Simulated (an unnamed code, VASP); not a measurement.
# LaHg2 in VASP and in the unnamed code

```
La Hg
1.0
     4.89297    0.00000    0.00000
    -2.44648    4.23743    0.00000
     0.00000    0.00000    3.60067
La Hg
1 2
Direct
  0.00000 0.00000 0.00000
  0.33333 0.66667 0.45000
  0.66667 0.33333 0.55000
```

Change from the starting cell: volume scaled by 0.96, crystal datasets.

Alike in both runs: task electric field gradients; functional PBEsol; k mesh 10 × 10 × 11; occupations fermi-dirac, width 0.03 eV; no spin polarisation.

```csv
,VASP,unnamed code
version,VASP 6.6.1,unnamed code
potentials or method,"VASP PAW PBE potentials, release 64 (La, Hg), cutoff 520 eV","all-electron PAW with datasets made for the crystal, scalar-relativistic"
```

```csv
,VASP,unnamed code,unnamed code less VASP
pressure (GPa),2.4,2.2,-0.25
"traceless stress, the component that is largest in VASP (GPa)",-1.99,-1.85,+0.146
rms of the force components (eV/Å),0.141,0.147,+0.0057
size of Vzz on the site where it differs most (V/Å²),290.2,253.3,-36.91
```

VASP's potentials were made for PBE, not for PBEsol. Atom by atom the forces differ by 0.006 eV/Å (rms over components). The unnamed code ran all-electron here, and VASP with PAW potentials.

Neither program's run includes spin-orbit coupling.

Cost of the runs:

- unnamed code: 44 s of wall time on 1 thread of an Intel Xeon Platinum 8259CL (Skylake/Cascade Lake), started by `dft run input.yaml --threads 1 --pin off --max-ram 4096MiB --backend cpu --events-out ev --progress --plain --runs-dir out`.

Each time is that of a single run on a host shared with other jobs, which can slow it. A time includes anything else that the run computed. The unnamed code was a development build. These times show the scale of the cost.
